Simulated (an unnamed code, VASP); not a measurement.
# One calculation of Ta3Sb, two programs

```
CELL_PARAMETERS angstrom
5.26500 0.00000 0.00000
0.00000 5.26500 0.00000
0.00000 0.00000 5.26500
ATOMIC_POSITIONS crystal
Ta 0.25000 0.00000 0.50000
Ta 0.50000 0.75000 0.00000
Ta 0.75000 0.00000 0.50000
Ta 0.50000 0.25000 0.00000
Ta 0.00000 0.50000 0.75000
Ta 0.00000 0.50000 0.25000
Sb 0.00000 0.00000 0.00000
Sb 0.50000 0.50000 0.50000
```

Alike in both runs: task single point; functional LDA; k mesh 4 × 4 × 4; occupations gaussian, width 0.1 eV; no spin polarisation.

```csv
,VASP,unnamed code
version,VASP 6.6.1,unnamed code
potentials or method,"VASP PAW LDA potentials, release 64 (Ta_pv, Sb)","scalar-relativistic, plane waves, PAW"
plane-wave cutoff (eV),520,420
valence electrons in the cell,76,108
```

The unnamed code gave:

- gap on the k mesh at the Fermi level (eV): none
- pressure (GPa): -7.4

**Question.** Which values does VASP return?

**Answer.** gap on the k mesh at the Fermi level (eV): none; pressure (GPa): -6.5.

LDA's correlation is that of Perdew and Zunger in VASP and of Perdew and Wang (1992) in the unnamed code. A gap of «none» marks a metal or a gap that the smearing closes. VASP's potentials hold 76 valence electrons a cell and the unnamed code's 108, so a difference there can come from the potentials and not from the codes.

Neither program's run includes spin-orbit coupling.

Cost of the runs:

- unnamed code: 9.4 s of wall time on 1 thread of an Intel Xeon at 2.5 GHz (Skylake/Cascade Lake), started by `dft run input.yaml --threads 1 --pin off --max-ram 3072MiB --backend cpu --events-out ev --progress --plain --runs-dir out`.

Each time is that of a single run on a shared host, so it is rough. A time includes anything else that the run computed. The unnamed code was a development build. These times show the scale of the cost.
